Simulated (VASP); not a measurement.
A run of VASP 6.6.1:

Contents of INCAR:

```
ALGO     = Normal         # electronic algorithm
EDIFF    = 1E-6           # SCF threshold, eV
ENCUT    = 520            # plane-wave cutoff, eV
GGA      = PE             # functional
ISIF     = 2              # what is computed and relaxed
ISMEAR   = 1              # smearing method
LASPH    = T              # aspherical terms in the spheres
LCHARG   = T              # write CHGCAR
LELF     = T              # ELF
LREAL    = Auto         
LVHAR    = T            
LWAVE    = F              # write WAVECAR
NBANDS   = 109            # bands
NELM     = 80             # most SCF steps
PREC     = Accurate       # precision mode
SIGMA    = 0.1            # smearing width, eV
```

Contents of KPOINTS:

```
k-points
0
Gamma
  2 2 2
```

POSCAR

```
Ti8Al24O
1.0
    7.6895028900      0.0000000000      0.0000000000
    0.0000000000      7.6895028900      0.0000000000
    0.0000000000      0.0000000000      8.6237151300
Ti Al O
8 24 1
Direct
    0.0043701895      0.0000008807     -0.0005655916
    0.2497541827      0.2501187293      0.4956226986
   -0.0172264296      0.5000011644     -0.0002194108
    0.2497615553      0.7498761669      0.4956081707
    0.4951361465      0.0000059166     -0.0005576972
    0.7497626321      0.2477453976      0.5013904585
    0.5166894552      0.5000072717     -0.0002015445
    0.7497534094      0.7522546115      0.5013742499
    0.0000066465     -0.0000085357      0.4981428641
    0.2497513018      0.2529627107     -0.0151116205
   -0.0051521736      0.2462250232      0.2532520619
    0.2497606634     -0.0000143347      0.7419858609
   -0.0005124682      0.2502760930      0.7483121697
    0.2497560005     -0.0000014365      0.2469095983
   -0.0054669619      0.4999999209      0.4992531765
    0.2497589139      0.7470451195     -0.0151577117
   -0.0051479638      0.7537469317      0.2532181265
    0.2497647853      0.5000083920      0.7330224664
   -0.0005395537      0.7497252044      0.7482948358
    0.2497833243      0.4999737890      0.2782725281
    0.4995112115      0.0000013356      0.4981468765
    0.7497511063      0.2429149640     -0.0010831538
    0.5046652847      0.2462195788      0.2532549410
    0.7497532505      0.0000076053      0.7483118720
    0.5000159432      0.2502790523      0.7483170269
    0.7497663019     -0.0000134491      0.2522151992
    0.5049795844      0.4999906033      0.4992492248
    0.7497485401      0.7570985129     -0.0010981730
    0.5046608411      0.7537600530      0.2532178630
    0.7497528735      0.4999998950      0.7482607721
    0.5000454265      0.7497250116      0.7483023133
    0.7497531536      0.4999821589      0.2513687148
    0.2497379157      0.4999897669      0.0643045431
```

Potentials or basis: VASP PAW PBE potentials, release 64 (Ti_sv, Al, O).

Command:

```console
$ cat potpaw_PBE.64/Ti_sv/POTCAR potpaw_PBE.64/Al/POTCAR potpaw_PBE.64/O/POTCAR > POTCAR
$ mpirun -np 1 vasp_std > vasp.out
```

Hardware: 1 thread of AMD EPYC (Zen 3), with other jobs on the host.

Q: How long does it take, and how much memory?

A: Run time: 32 min on 1 thread of AMD EPYC (Zen 3), with other jobs on the host, peak memory 0.64 GiB. Counts: scf iterations 21, k points 8.
